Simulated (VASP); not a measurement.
# Zr4GePd (P4/mmm) in VASP: notebook

Runs on Zr4GePd. Level: PBE. Tasks: single point.

Program: VASP 6.6.1. These are calculated values, not measurements. Logs are shortened: lines on timing, memory, paths and dates and some standing lists are left out, and cuts for length are marked.

### Step 1. The cell of the first run

Symmetry: P4/mmm, No. 123, tetragonal system. The conventional cell has a = 6.484 Å, b = 6.484 Å, c = 4.480 Å, α = 90.00°, β = 90.00°, γ = 90.00°. Within 3.4 Å of Zr (site symmetry m2m) lie 1 Ge at 2.53 Å and 2 Zr at 2.90 Å and 2 Pd at 3.38 Å. Within 3.0 Å of Ge (site symmetry 4/mmm) lie 2 Pd at 2.24 Å and 4 Zr at 2.53 Å. Pd (site symmetry 4/mmm) has 2 Ge at 2.24 Å within 3.0 Å.

The cell was generated, and may not be a known phase.

### Step 2. Single point, PBE

Input file INCAR:

```
SYSTEM = Zr4GePd
PREC     = Accurate       ! precision mode
ENCUT    = 620            ! plane-wave cutoff, eV
EDIFF    = 1E-6           ! SCF threshold, eV
ISMEAR   = 0              ! smearing method
SIGMA    = 0.1            ! smearing width, eV
LREAL    = .FALSE.        ! projectors in reciprocal space
LASPH    = .TRUE.         ! aspherical terms in the spheres
NELM     = 300            ! most SCF steps
ALGO     = All            ! electronic algorithm
ISIF     = 2              ! what is computed and relaxed
LWAVE    = .FALSE.        ! write WAVECAR
LCHARG   = .FALSE.        ! write CHGCAR
GGA      = PE             ! functional
NBANDS   = 45             ! bands
GGA_COMPAT= .FALSE.      
ISEARCH  = 1            
KPAR     = 4
```

Input file KPOINTS:

```
Automatic mesh
0
G
  4 4 4
  0 0 0
```

Input file POSCAR:

```
Zr4GePd
1.0
    6.4836696786      0.0000000000      0.0000000000
    0.0000000000      6.4836696786      0.0000000000
    0.0000000000      0.0000000000      4.4798329246
Zr Ge Pd
4 1 1
Direct
    0.2762375257      0.2762375257      0.5000000000
    0.7237624743      0.7237624743      0.5000000000
    0.7237624743      0.2762375257      0.5000000000
    0.2762375257      0.7237624743      0.5000000000
    0.0000000000      0.0000000000      0.5000000000
    0.0000000000      0.0000000000      0.0000000000
```

Potentials or basis: VASP PAW PBE potentials, release 64 (Zr_sv, Ge_d, Pd).

Command:

```
> cat potpaw_PBE.64/Zr_sv/POTCAR potpaw_PBE.64/Ge_d/POTCAR potpaw_PBE.64/Pd/POTCAR > POTCAR
> mpirun -np 4 vasp_std > vasp.out
```

OUTCAR:

```text
SYSTEM = Zr4GePd
   PREC = Accurate
   ENCUT = 620
   EDIFF = 1E-6
   ISMEAR = 0
   LREAL = .FALSE.
   LASPH = .TRUE.
   NELM = 300
   ISIF = 2
   GGA = PE

 ion  position               nearest neighbor table
   1  0.276  0.276  0.500-   5 2.53   4 2.90   3 2.90   6 3.38   6 3.38   4 3.58   3 3.58
   2  0.724  0.724  0.500-   5 2.53   4 2.90   3 2.90   6 3.38   6 3.38   3 3.58   4 3.58
   3  0.724  0.276  0.500-   5 2.53   2 2.90   1 2.90   6 3.38   6 3.38   1 3.58   2 3.58
   4  0.276  0.724  0.500-   5 2.53   2 2.90   1 2.90   6 3.38   6 3.38   1 3.58   2 3.58
   5  0.000  0.000  0.500-   6 2.24   6 2.24   3 2.53   4 2.53   1 2.53   2 2.53
   6  0.000  0.000  0.000-   5 2.24   5 2.24   3 3.38   4 3.38   1 3.38   1 3.38   2 3.38   3 3.38
                             4 3.38   2 3.38

  LATTYP: Found a simple tetragonal cell.
 ALAT       =     6.4836696786
 C/A-ratio  =     0.6909409558

  Lattice vectors:

 A1 = (   6.4836696786,   0.0000000000,   0.0000000000)
 A2 = (   0.0000000000,   6.4836696786,   0.0000000000)
 A3 = (   0.0000000000,   0.0000000000,   4.4798329246)

Analysis of symmetry for initial positions (statically):
=====================================================================
 Subroutine PRICEL returns:
 Original cell was already a primitive cell.

 Routine SETGRP: Setting up the symmetry group for a
 simple tetragonal supercell.

 Subroutine GETGRP returns: Found 16 space group operations
 (whereof 16 operations were pure point group operations)
 out of a pool of 16 trial point group operations.

The static configuration has the point symmetry D_4h.

Analysis of symmetry for dynamics (positions and initial velocities):
=====================================================================
 Subroutine PRICEL returns:
 Original cell was already a primitive cell.

 Routine SETGRP: Setting up the symmetry group for a
 simple tetragonal supercell.

 Subroutine GETGRP returns: Found 16 space group operations
 (whereof 16 operations were pure point group operations)
 out of a pool of 16 trial point group operations.

The dynamic configuration has the point symmetry D_4h.

 Subroutine INISYM returns: Found 16 space group operations
 (whereof 16 operations are pure point group operations),
 and found     1 'primitive' translations

----------------------------------------------------------------------------------------

                                     Primitive cell

  volume of cell :     188.3231

[... 93 lines left out ...]
   IBRION =     -1    ionic relax: 0-MD 1-quasi-New 2-CG
   NFREE  =      0    steps in history (QN), initial steepest desc. (CG)
   ISIF   =      2    stress and relaxation
   ISYM   =      2    0-nonsym 1-usesym 2-fastsym
   POTIM  = 0.5000    time-step for ionic-motion
   TEBEG  =    0.0;   TEEND  =   0.0 temperature during run
   PSTRESS=    0.0 pullay stress
   NELECT =      72.0000    total number of electrons
   NUPDOWN=      -1.0000    fix difference up-down
   EMIN   =  10.00;   EMAX   =-10.00  energy-range for DOS
   EFERMI =   0.00;   METHOD = LEGACY
   ISMEAR =     0;   SIGMA  =   0.10  broadening in eV -4-tet -1-fermi 0-gaus
   EFERMI_NEDOS =   21; number of points for ismear=-14 and -15
   IALGO  =     58    algorithm
   IMIX   =      4    mixing-type and parameters
     AMIX     =   0.40;   BMIX     =  1.00
     AMIX_MAG =   1.60;   BMIX_MAG =  1.00
  volume/ion in A,a.u.               =      31.39       211.81
  Fermi-wavevector in a.u.,A,eV,Ry     =   1.188186  2.245346 19.208518  1.411786
  Thomas-Fermi vector in A             =   2.324321
   LORBIT       =      0    0 simple, 1 ext, 2 COOP (PROOUT), +10 PAW based schemes
   GGA     = PE    functional components
   LHFCALC =     F    Hartree Fock is set to
   AEXX    =    0.0000 exact exchange contribution
   IVDW    =     0    specifies the selected vdW correction
   LEPSILON=     F    determine dielectric tensor
   LRPA    =     F    only Hartree local field effects (RPA)
 non-spin polarized calculation
 Gauss-broadening in eV      SIGMA  =   0.10
  energy-cutoff  :      620.00
  volume of cell :      188.32
 maximum number of plane-waves:      6636
 NGX is ok and might be reduce to    54

 number of electron      71.9999993 magnetization

 Free energy of the ion-electron system (eV)
  ---------------------------------------------------
  ext. energy  EPLUGINS =         0.00000000
  ---------------------------------------------------
  free energy    TOTEN  =       -36.63154911 eV

  energy without entropy =      -36.59096018  energy(sigma->0) =      -36.61125465

 E-fermi :   4.7235     XC(G=0):  -9.1962

 val. band max:        4.7083876049   @ k =   0.2500   0.2500   0.5000
 cond. band min:       4.7443098035   @ k =   0.5000   0.2500   0.5000
 fundamental gap:      0.0359221986
 Fermi energy:         4.7235111256

 k-point     1 :       0.0000    0.0000    0.0000
  band No.  band energies     occupation
      1     -44.6218      2.00000
      2     -44.5452      2.00000
      3     -44.5452      2.00000
      4     -44.4709      2.00000
      5     -22.9319      2.00000
      6     -22.8927      2.00000
[... 853 lines left out ...]
     44       5.7674      0.00000
     45       6.8246      0.00000

------------------------ aborting loop because EDIFF is reached ----------------------------------------

  FORCE on cell =-STRESS in cart. coord.  units (eV):
  Direction    XX          YY          ZZ          XY          YZ          ZX
  --------------------------------------------------------------------------------------
  -------------------------------------------------------------------------------------
  Total        0.1172368      0.1172368      0.1600682      0.0000000     -0.0000000     -0.0000000
  in kB        0.9974040      0.9974040      1.3617961      0.0000000     -0.0000000     -0.0000000
  external PRESSURE =       1.1188680 kB  Pullay stress =       0.0000000 kB

 VOLUME and BASIS-vectors are now :
 -----------------------------------------------------------------------------
  energy-cutoff  :      620.00
  volume of cell :      188.32
      direct lattice vectors                 reciprocal lattice vectors
     6.483669679  0.000000000  0.000000000     0.154233644  0.000000000  0.000000000
     0.000000000  6.483669679  0.000000000     0.000000000  0.154233644  0.000000000
     0.000000000  0.000000000  4.479832925     0.000000000  0.000000000  0.223222610

 POSITION                                       TOTAL-FORCE (eV/Angst)
 -----------------------------------------------------------------------------------
      1.79103      1.79103      2.23992         0.003322      0.003322     -0.000000
      4.69264      4.69264      2.23992        -0.003322     -0.003322     -0.000000
      4.69264      1.79103      2.23992        -0.003322      0.003322      0.000000
      1.79103      4.69264      2.23992         0.003322     -0.003322     -0.000000
      0.00000      0.00000      2.23992         0.000000      0.000000     -0.000000
      0.00000      0.00000      0.00000         0.000000      0.000000     -0.000000
 -----------------------------------------------------------------------------------
    total drift:                               -0.000000      0.000000      0.000000

  FREE ENERGIE OF THE ION-ELECTRON SYSTEM (eV)
  ---------------------------------------------------
  free  energy   TOTEN  =       -36.6315491106 eV

  energy  without entropy=      -36.5909584345  energy(sigma->0) =      -36.61125377
```

OSZICAR:

```text
N       E                     dE             d eps       ncg     rms           ort
DAV:   1     0.943271386446E+03    0.94327E+03   -0.39759E+04   810   0.258E+03
DAV:   2     0.878400224011E+02   -0.85543E+03   -0.83250E+03   810   0.809E+02
DAV:   3    -0.280224123315E+02   -0.11586E+03   -0.11318E+03   810   0.178E+02
DAV:   4    -0.397207374794E+02   -0.11698E+02   -0.11419E+02   810   0.618E+01
DAV:   5    -0.405391714893E+02   -0.81843E+00   -0.81508E+00   810   0.114E+01
SDA:   6    -0.277903725008E+02    0.12749E+02   -0.81508E+00   810   0.560E+02   0.000E+00
CGA:   7    -0.348103262320E+02   -0.70200E+01   -0.65975E+01   810   0.660E+01   0.154E+01
CGA:   8    -0.360968768821E+02   -0.12866E+01   -0.12864E+01   810   0.142E+01  -0.288E-01
CGA:   9    -0.364388416150E+02   -0.34196E+00   -0.34252E+00   810   0.497E+00  -0.818E-02
CGA:  10    -0.365425030736E+02   -0.10366E+00   -0.10373E+00   810   0.221E+00  -0.268E-02
CGA:  11    -0.365875173612E+02   -0.45014E-01   -0.45004E-01   810   0.870E-01   0.632E-03
CGA:  12    -0.366097712488E+02   -0.22254E-01   -0.22259E-01   810   0.386E-01  -0.816E-04
[... 29 lines left out ...]
CGA:  42    -0.366315485341E+02   -0.10432E-05   -0.10849E-05   810   0.222E-05  -0.312E-06
CGA:  43    -0.366315491106E+02   -0.57644E-06   -0.59420E-06   810   0.165E-05   0.241E-06
   1 F= -.36631549E+02 E0= -.36611254E+02  d E =-.405907E-01
```

stdout:

```text
POSCAR found type information on POSCAR ZrGePd
 POSCAR found :  3 types and       6 ions
 scaLAPACK will be used
 LDA part: xc-table for (Slater+PW92), standard interpolation
 POSCAR, INCAR and KPOINTS ok, starting setup
[... 74 lines left out ...]
 gam= 0.873 trial= 0.759  step=  0.7319 mean=  0.7586
 gam= 0.730 g(H,U,f)=  0.182E-05 0.131E-06 0.197E-07 ort(H,U,f) = 0.327E-06-0.116E-06-0.689E-08
 gam= 0.730 trial= 0.756  step=  1.0234 mean=  0.7560
 gam= 1.128 g(H,U,f)=  0.207E-05 0.140E-06 0.105E-07 ort(H,U,f) =-0.260E-06-0.470E-07-0.442E-08
 gam= 1.128 trial= 0.783  step=  0.6346 mean=  0.7827
 gam= 0.740 g(H,U,f)=  0.156E-05 0.784E-07 0.346E-08 ort(H,U,f) = 0.309E-06-0.687E-07 0.134E-10
 gam= 0.740 trial= 0.768  step=  0.8541 mean=  0.7679
 final diagonalization occupied
```

Wall time 2.3 min (4 MPI ranks of AMD EPYC 7R13 (Zen 3), shared host); peak memory 0.56 GiB.

What came out:

```
Free energy            : -36.6315 eV
Pressure               : 0.1 GPa
Largest force          : 0.005 eV/Å
Band gap on the k mesh : zero (bands 36 and 37 overlap by 0.55 eV)
```

Forces on the atoms (eV/Å):
```
Zr   0.003  0.003  0.000
Zr  -0.003 -0.003  0.000
Zr  -0.003  0.003  0.000
Zr   0.003 -0.003  0.000
Ge   0.000  0.000  0.000
Pd   0.000  0.000  0.000
```

### Step 3. Single point, PBE

This run uses another cell than the first one, of 31.27 Å³/atom.

Input file INCAR:

```
PREC = Accurate
ENCUT = 620
EDIFF = 1E-6
ISMEAR = 0
SIGMA = 0.1
LREAL = F
LASPH = T
NELM = 300
ALGO = All
ISIF = 2
LWAVE = F
LCHARG = F
GGA = PE
NBANDS = 45
GGA_COMPAT = F
ISEARCH = 1
KPAR = 4
```

Input file KPOINTS:

```
Automatic mesh
0
Gamma
  6 6 8
```

Input file POSCAR:

```
Zr4GePd
1.0
    6.4717027268      0.0000000000      0.0000000000
    0.0000000000      6.4717027268      0.0000000000
    0.0000000000      0.0000000000      4.4797001956
Zr Ge Pd
4 1 1
Direct
    0.2765999150      0.2765999150      0.5000000000
    0.7234000850      0.7234000850      0.5000000000
    0.7234000850      0.2765999150      0.5000000000
    0.2765999150      0.7234000850      0.5000000000
    0.0000000000      0.0000000000      0.5000000000
    0.0000000000      0.0000000000      0.0000000000
```

Potentials or basis: VASP PAW PBE potentials, release 64 (Zr_sv, Ge_d, Pd).

Command:

```
> cat potpaw_PBE.64/Zr_sv/POTCAR potpaw_PBE.64/Ge_d/POTCAR potpaw_PBE.64/Pd/POTCAR > POTCAR
> mpirun -np 4 vasp_std > vasp.out
```

Run time: 7.9 min. Hardware: 4 MPI ranks of Intel Xeon Platinum 8259CL at 2.50GHz (Skylake/Cascade Lake), shared host; peak memory 1.1 GiB.

The run converged. Its results:

```yaml
Free_energy: -36.6582 eV
Pressure: 0.1 GPa
Largest_force: 0.008 eV/Å
Band_gap_on_the_k_mesh: zero (bands 36 and 37 overlap by 0.57 eV)
```

Forces in eV/Å, atoms in the order of the input:
```
Zr   0.006  0.006  0.000
Zr  -0.006 -0.006  0.000
Zr  -0.006  0.006  0.000
Zr   0.006 -0.006  0.000
Ge   0.000  0.000  0.000
Pd   0.000  0.000  0.000
```

Levels at points of the mesh, in eV from the Fermi level:
| k point | band 32 | band 33 | band 34 | band 35 | band 36 | band 37 | band 38 | band 39 | band 40 | band 41 |
| --- | --- | --- | --- | --- | --- | --- | --- | --- | --- | --- |
| (0.00, 0.00, 0.00) | -1.08 | -1.01 | -0.89 | -0.14 | -0.05 | -0.05 | 0.48 | 0.48 | 0.73 | 0.73 |
| (0.50, 0.00, 0.00) | -1.12 | -1.05 | -0.53 | -0.19 | 0.15 | 0.19 | 0.25 | 0.38 | 0.65 | 0.70 |
| (0.50, 0.50, 0.00) | -0.99 | -0.99 | -0.28 | 0.06 | 0.15 | 0.20 | 0.20 | 0.27 | 0.69 | 0.70 |
| (0.00, 0.00, 0.50) | -1.24 | -1.07 | -0.69 | -0.58 | -0.39 | -0.39 | 0.87 | 0.87 | 1.48 | 1.48 |
| (0.50, 0.00, 0.50) | -0.94 | -0.93 | -0.29 | -0.28 | -0.25 | -0.24 | 0.37 | 0.45 | 0.48 | 1.06 |
| (0.50, 0.50, 0.50) | -0.72 | -0.68 | -0.68 | -0.16 | -0.16 | 0.13 | 0.35 | 0.40 | 0.40 | 0.60 |

The gap in the log of VASP goes by the Fermi energy; the results here count the filled bands.